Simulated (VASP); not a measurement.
# Ir (Fd-3m) in VASP: further runs

The runs below take Ir through relaxation of cell and atoms, single point, with PBE.

Program: VASP 6.6.1. These are calculated values, not measurements. Logs are shortened: lines on timing, memory, paths and dates and some standing lists are left out, and cuts for length are marked.

## Step 1: The cell of the first run

The structure is cubic, space group Fd-3m (No. 227). Conventional cell: a = 5.346 Å, b = 5.346 Å, c = 5.346 Å, α = 90.00°, β = 90.00°, γ = 90.00°. Within 3.1 Å of Ir (site symmetry -43m) lie 4 Ir at 2.32 Å.

This isn't the form of Ir at room conditions, which is fcc.

## Step 2: Relaxation of cell and atoms, PBE, collinear spin

File INCAR:

```
SYSTEM = Ir
PREC = Accurate
ENCUT = 600
EDIFF = 1E-6
ISMEAR = -1
SIGMA = 0.05
LREAL = .FALSE.
LASPH = .TRUE.
NELM = 150
ALGO = Normal
ISIF = 3
LWAVE = .FALSE.
LCHARG = .FALSE.
ISPIN = 2
MAGMOM = 1 1
LORBIT = 11
LMAXMIX = 4
GGA = PE
IBRION = 2
NSW = 80
EDIFFG = -0.01
```

File KPOINTS:

```
Automatic mesh
0
G
  10 10 10
  0 0 0
```

File POSCAR:

```
Ir
1.0
    0.0000000000      2.6731374252      2.6731374252
    2.6731374252      0.0000000000      2.6731374252
    2.6731374252      2.6731374252      0.0000000000
Ir
2
Direct
    0.1250000000      0.1250000000      0.1250000000
    0.8750000000      0.8750000000      0.8750000000
```

Potentials or basis: VASP PAW PBE potentials, release 64 (Ir).

Started as:

```
cat potpaw_PBE.64/Ir/POTCAR > POTCAR
mpirun -np 1 vasp_std > vasp.out
```

OUTCAR:

```text
SYSTEM = Ir
   PREC = Accurate
   ENCUT = 600
   EDIFF = 1E-6
   ISMEAR = -1
   LREAL = .FALSE.
   LASPH = .TRUE.
   NELM = 150
   ISIF = 3
   ISPIN = 2
   LORBIT = 11
   GGA = PE
   IBRION = 2
   NSW = 80
   EDIFFG = -0.01

 ion  position               nearest neighbor table
   1  0.125  0.125  0.125-   2 2.32   2 2.32   2 2.32   2 2.32
   2  0.875  0.875  0.875-   1 2.32   1 2.32   1 2.32   1 2.32

  LATTYP: Found a face centered cubic cell.
 ALAT       =     5.3462748504

  Lattice vectors:

 A1 = (   0.0000000000,   2.6731374252,   2.6731374252)
 A2 = (   2.6731374252,   0.0000000000,   2.6731374252)
 A3 = (   2.6731374252,   2.6731374252,   0.0000000000)

Analysis of symmetry for initial positions (statically):
=====================================================================
 Subroutine PRICEL returns:
 Original cell was already a primitive cell.

 Routine SETGRP: Setting up the symmetry group for a
 face centered cubic supercell.

 Subroutine GETGRP returns: Found 48 space group operations
 (whereof 12 operations were pure point group operations)
 out of a pool of 48 trial point group operations.

The static configuration has the point symmetry D_3d.
 The point group associated with its full space group is O_h .

Analysis of symmetry for dynamics (positions and initial velocities):
=====================================================================
 Subroutine PRICEL returns:
 Original cell was already a primitive cell.

 Routine SETGRP: Setting up the symmetry group for a
 face centered cubic supercell.

 Subroutine GETGRP returns: Found 48 space group operations
 (whereof 12 operations were pure point group operations)
 out of a pool of 48 trial point group operations.

The dynamic configuration has the point symmetry D_3d.
 The point group associated with its full space group is O_h .

Analysis of structural, dynamic, and magnetic symmetry:
=====================================================================
 Subroutine PRICEL returns:
 Original cell was already a primitive cell.

 Routine SETGRP: Setting up the symmetry group for a
 face centered cubic supercell.

 Subroutine GETGRP returns: Found 48 space group operations
 (whereof 12 operations were pure point group operations)
 out of a pool of 48 trial point group operations.

The overall configuration has the point symmetry D_3d.
 The point group associated with its full space group is O_h .

 Subroutine INISYM returns: Found 48 space group operations
 (whereof 12 operations are pure point group operations),
 and found     1 'primitive' translations

----------------------------------------------------------------------------------------

                                     Primitive cell

  volume of cell :      38.2027

  direct lattice vectors                    reciprocal lattice vectors
     0.000000000  2.673137425  2.673137425    -0.187046126  0.187046126  0.187046126
     2.673137425  0.000000000  2.673137425     0.187046126 -0.187046126  0.187046126
     2.673137425  2.673137425  0.000000000     0.187046126  0.187046126 -0.187046126

  length of vectors
     3.780387201  3.780387201  3.780387201     0.323973394  0.323973394  0.323973394

  position of ions in fractional coordinates (direct lattice)
     0.125000000  0.125000000  0.125000000
     0.875000000  0.875000000  0.875000000

  ion indices of the primitive-cell ions
   primitive index   ion index
                 1           1
                 2           2

----------------------------------------------------------------------------------------

 KPOINTS: Automatic mesh

Automatic generation of k-mesh.
 Grid dimensions read from file:
 generate k-points for:   10   10   10

 Generating k-lattice:

  Cartesian coordinates                     Fractional coordinates (reciprocal lattice)
    -0.018704613  0.018704613  0.018704613     0.100000000  0.000000000  0.000000000
     0.018704613 -0.018704613  0.018704613     0.000000000  0.100000000  0.000000000
     0.018704613  0.018704613 -0.018704613     0.000000000  0.000000000  0.100000000

  Length of vectors
     0.032397339  0.032397339  0.032397339

  Shift w.r.t. Gamma in fractional coordinates (k-lattice)
     0.000000000  0.000000000  0.000000000

 Subroutine IBZKPT returns following result:
 ===========================================

 Found     47 irreducible k-points:

 Following reciprocal coordinates:
            Coordinates               Weight
  0.000000  0.000000  0.000000      1.000000
  0.100000  0.000000  0.000000      8.000000
  0.200000  0.000000  0.000000      8.000000
  0.300000  0.000000  0.000000      8.000000
  0.400000  0.000000  0.000000      8.000000
  0.500000  0.000000  0.000000      4.000000
[... 16 lines left out ...]
  0.300000  0.300000  0.000000      6.000000
  0.400000  0.300000  0.000000     24.000000
 [... further k-points ...]
   k-points           NKPTS =     47   k-points in BZ     NKDIM =     47   number of bands    NBANDS=     14
   number of dos      NEDOS =    301   number of ions     NIONS =      2
   total plane-waves  NPLWV =  27000
   dimension x,y,z NGX =    30 NGY =   30 NGZ =   30
   dimension x,y,z NGXF=    60 NGYF=   60 NGZF=   60
   ions per type =               2
   NGX,Y,Z   is equivalent  to a cutoff of  13.19, 13.19, 13.19 a.u.
   NGXF,Y,Z  is equivalent  to a cutoff of  26.39, 26.39, 26.39 a.u.
 SYSTEM =  Ir
   PREC   = accura    normal or accurate (medium, high low for compatibility)
   ISTART =      0    job   : 0-new  1-cont  2-samecut
   ICHARG =      2    charge: 1-file 2-atom 10-const
   ISPIN  =      2    spin polarized calculation?
   LNONCOLLINEAR =      F non collinear calculations
   LSORBIT =      F    spin-orbit coupling
   LASPH  =      T    aspherical Exc in radial PAW
   ENCUT  =  600.0 eV  44.10 Ry    6.64 a.u.   7.55  7.55  7.55*2*pi/ulx,y,z
   NELM   =    150;   NELMIN=  2; NELMDL= -5     # of ELM steps
   EDIFF  = 0.1E-05   stopping-criterion for ELM
   LREAL  =      F    real-space projection
   EDIFFG = -.1E-01   stopping-criterion for IOM
   NSW    =     80    number of steps for IOM
   IBRION =      2    ionic relax: 0-MD 1-quasi-New 2-CG
   NFREE  =      1    steps in history (QN), initial steepest desc. (CG)
   ISIF   =      3    stress and relaxation
   ISYM   =      2    0-nonsym 1-usesym 2-fastsym
   POTIM  = 0.5000    time-step for ionic-motion
   TEBEG  =    0.0;   TEEND  =   0.0 temperature during run
   PSTRESS=    0.0 pullay stress
   NELECT =      18.0000    total number of electrons
   NUPDOWN=      -1.0000    fix difference up-down
   EMIN   =  10.00;   EMAX   =-10.00  energy-range for DOS
   EFERMI =   0.00;   METHOD = LEGACY
   ISMEAR =    -1;   SIGMA  =   0.05  broadening in eV -4-tet -1-fermi 0-gaus
   EFERMI_NEDOS =   21; number of points for ismear=-14 and -15
   IALGO  =     38    algorithm
   IMIX   =      4    mixing-type and parameters
     AMIX     =   0.40;   BMIX     =  1.00
     AMIX_MAG =   1.60;   BMIX_MAG =  1.00
  volume/ion in A,a.u.               =      19.10       128.90
  Fermi-wavevector in a.u.,A,eV,Ry     =   1.273897  2.407317 22.079726  1.622814
  Thomas-Fermi vector in A             =   2.406695
   LORBIT       =     11    0 simple, 1 ext, 2 COOP (PROOUT), +10 PAW based schemes
   GGA     = PE    functional components
   LHFCALC =     F    Hartree Fock is set to
   AEXX    =    0.0000 exact exchange contribution
   IVDW    =     0    specifies the selected vdW correction
   LEPSILON=     F    determine dielectric tensor
   LRPA    =     F    only Hartree local field effects (RPA)
 conjugate gradient relaxation of ions
 spin polarized calculation
  energy-cutoff  :      600.00
  volume of cell :       38.20
 maximum number of plane-waves:      1298
   NGX = 15   NGY = 15   NGZ = 15

--------------------------------------- Ionic step        1  -------------------------------------------

 number of electron      18.0000001 magnetization      -0.0002974

 number of electron      18.0000001 magnetization       0.0000031

 Free energy of the ion-electron system (eV)
  ---------------------------------------------------
  ext. energy  EPLUGINS =         0.00000000
  ---------------------------------------------------
  free energy    TOTEN  =       -15.31486126 eV

  energy without entropy =      -15.29916580  energy(sigma->0) =      -15.30701353

------------------------ aborting loop because EDIFF is reached ----------------------------------------

  FORCE on cell =-STRESS in cart. coord.  units (eV):
  Direction    XX          YY          ZZ          XY          YZ          ZX
  --------------------------------------------------------------------------------------
  -------------------------------------------------------------------------------------
  Total        6.9756299      6.9756299      6.9756299     -0.0000000      0.0000000      0.0000000
  in kB      292.5500364    292.5500364    292.5500364     -0.0000000      0.0000000      0.0000000
  external PRESSURE =     292.5500364 kB  Pullay stress =       0.0000000 kB
[... 23 lines left out ...]
--------------------------------------- Ionic step        2  -------------------------------------------

 number of electron      17.9999996 magnetization      -0.0000200

 number of electron      17.9999996 magnetization       0.0000200

 E-fermi :   1.7658     XC(G=0):  -9.3850

 val. band max:        1.7479871799   @ k =   0.5000   0.2000   0.1000
 cond. band min:       1.7697630734   @ k =  -0.4000   0.1000   0.0000
 fundamental gap:      0.0217758935
 Fermi energy:         1.7658159111

 spin component 1

 k-point     1 :       0.0000    0.0000    0.0000
  band No.  band energies     occupation
      1      -3.9381      1.00000
      2      -1.2878      1.00000
      3      -1.2878      1.00000
      4      -1.2483      1.00000
      5      -1.2483      1.00000
      6      -1.2483      1.00000
      7       0.7032      1.00000
      8       0.7032      1.00000
      9       0.7032      1.00000
     10       2.0607      0.00274
     11       2.0607      0.00274
     12      10.6196      0.00000
     13      11.3750      0.00000
     14      11.5165      0.00000
[... 914 lines left out ...]
--------------------------------------- Ionic step        5  -------------------------------------------

 number of electron      18.0000001 magnetization       0.0000049

 number of electron      18.0000001 magnetization      -0.0000044

 Free energy of the ion-electron system (eV)
  ---------------------------------------------------
  ext. energy  EPLUGINS =         0.00000000
  ---------------------------------------------------
  free energy    TOTEN  =       -15.71320756 eV

  energy without entropy =      -15.69279805  energy(sigma->0) =      -15.70300280

 E-fermi :   5.2248     XC(G=0): -11.1647

 val. band max:        5.2092914119   @ k =   0.5000   0.2000   0.1000
 cond. band min:       5.2263781388   @ k =   0.5000   0.3000   0.1000
 fundamental gap:      0.0170867270
 Fermi energy:         5.2248145977

 spin component 1

 k-point     1 :       0.0000    0.0000    0.0000
  band No.  band energies     occupation
      1      -2.7751      1.00000
      2       0.1682      1.00000
      3       0.1682      1.00000
      4       0.5557      1.00000
      5       0.5557      1.00000
      6       0.5557      1.00000
      7       3.4629      1.00000
      8       3.4629      1.00000
      9       3.4629      1.00000
     10       5.9837      0.00000
     11       5.9837      0.00000
     12      16.0531      0.00000
     13      16.1362      0.00000
     14      17.6490      0.00000
[... 832 lines left out ...]
  FREE ENERGIE OF THE ION-ELECTRON SYSTEM (eV)
  ---------------------------------------------------
  free  energy   TOTEN  =       -15.7132075563 eV

  energy  without entropy=      -15.6927980500  energy(sigma->0) =      -15.70300280

 reached required accuracy - stopping structural energy minimisation

 total charge

# of ion       s       p       d       tot
------------------------------------------
    1        0.790   0.574   6.976   8.340
    2        0.790   0.574   6.976   8.340
--------------------------------------------------
tot          1.580   1.148  13.952  16.680

 magnetization (x)

# of ion       s       p       d       tot
------------------------------------------
    1        0.000   0.000   0.000   0.000
    2        0.000   0.000   0.000   0.000
--------------------------------------------------
tot          0.000   0.000   0.000   0.000
```

Wall time 7.9 min (1 thread of Intel Xeon 8259CL, shared host); peak memory 0.22 GiB.

Results:

```yaml
Free_energy: -15.7132 eV
Relaxed_volume: 21.55 Å³/atom
Relaxed_cell: a = 3.936 Å, b = 3.936 Å, c = 3.936 Å, α = 60.00°, β = 60.00°, γ = 60.00°
Space_group_after_relaxing_to_0.1_Å: Fd-3m (No. 227)
Pressure_after_relaxing: 0.0 GPa
Band_gap_on_the_k_mesh: zero (filled and empty bands overlap)
Net_moment: 0.00 μB per cell
Valence_electrons_inside_the_program's_atomic_spheres: Ir 8.34
```

Final structure:
```yaml
crystal:
  lattice:
    - [0.00000, 2.78299, 2.78299]
    - [2.78299, 0.00000, 2.78299]
    - [2.78299, 2.78299, 0.00000]
  atoms:
    - { symbol: Ir, position: [0.12500, 0.12500, 0.12500] }
    - { symbol: Ir, position: [0.87500, 0.87500, 0.87500] }
```

Levels at points of the mesh, in eV from the Fermi level:
Spin up:
```csv
k point,band 7,band 8,band 9,band 10,band 11,band 12
"(0.00, 0.00, 0.00)",-1.76,-1.76,-1.76,0.76,0.76,10.83
"(0.50, 0.00, 0.00)",-1.95,-1.02,-1.02,0.22,0.22,1.42
"(0.50, 0.50, 0.00)",-2.48,-2.48,0.55,0.55,1.93,1.93
```
Spin down:
| k point | band 6 | band 7 | band 8 | band 9 | band 10 | band 11 | band 12 | band 13 |
| --- | --- | --- | --- | --- | --- | --- | --- | --- |
| (0.00, 0.00, 0.00) | -4.67 | -1.76 | -1.76 | -1.76 | 0.76 | 0.76 | 10.83 | 10.91 |
| (0.50, 0.00, 0.00) | -4.69 | -1.95 | -1.02 | -1.02 | 0.22 | 0.22 | 1.42 | 8.69 |
| (0.50, 0.50, 0.00) | -3.68 | -2.48 | -2.48 | 0.55 | 0.55 | 1.93 | 1.93 | 3.73 |

Caveat: spin-orbit coupling is left out, which moves the levels of the heavy elements.

## Step 3: Single point, PBE, collinear spin

This run uses another cell than the first one, of 21.59 Å³/atom.

File INCAR:

```
  PREC = Accurate
  ENCUT = 520
  EDIFF = 1E-6
  ISMEAR = -1
  SIGMA = 0.05
  LREAL = False
  LASPH = True
  NELM = 150
  ALGO = Normal
  ISIF = 2
  LWAVE = False
  LCHARG = True
  ISPIN = 2
  MAGMOM = 1 1
  LORBIT = 11
  LMAXMIX = 4
  GGA = PE
  LELF = True
  LVHAR = True
  NBANDS = 20
```

File KPOINTS:

```
Automatic mesh
0
Gamma
  16 16 16
```

File POSCAR:

```
Ir
1.0
    0.0000000000      2.7844216947      2.7844216947
    2.7844216947      0.0000000000      2.7844216947
    2.7844216947      2.7844216947      0.0000000000
Ir
2
Direct
    0.1250000000      0.1250000000      0.1250000000
    0.8750000000      0.8750000000      0.8750000000
```

Potentials or basis: VASP PAW PBE potentials, release 64 (Ir).

Started as:

```
cat potpaw_PBE.64/Ir/POTCAR > POTCAR
mpirun -np 1 vasp_std > vasp.out
```

Wall time 7.6 min (1 thread of Intel Xeon 8259CL, shared host); peak memory 0.32 GiB.

Results (log left out):

| Quantity | Value |
| --- | --- |
| Free energy | -15.7147 eV |
| Pressure | -0.4 GPa |
| Band gap on the k mesh | zero (filled and empty bands overlap) |
| Net moment | 0.00 μB per cell |
| Valence electrons inside the program's atomic spheres | Ir 8.33 |

Levels at points of the mesh, in eV from the Fermi level:
Spin up:
```csv
k point,band 7,band 8,band 9,band 10,band 11,band 12
"(0.00, 0.00, 0.00)",-1.74,-1.74,-1.74,0.77,0.77,10.84
"(0.50, 0.00, 0.00)",-1.93,-1.01,-1.01,0.24,0.24,1.43
"(0.50, 0.50, 0.00)",-2.46,-2.46,0.56,0.56,1.95,1.95
```
Spin down:
```tsv
k point	band 6	band 7	band 8	band 9	band 10	band 11	band 12	band 13
(0.00, 0.00, 0.00)	-4.65	-1.74	-1.74	-1.74	0.77	0.77	10.84	10.93
(0.50, 0.00, 0.00)	-4.66	-1.93	-1.01	-1.01	0.24	0.24	1.43	8.70
(0.50, 0.50, 0.00)	-3.66	-2.46	-2.46	0.56	0.56	1.95	1.95	3.75
```

Caveat: spin-orbit coupling is left out, which moves the levels of the heavy elements.

The gap in the log of VASP goes by the Fermi energy; the results here count the filled bands.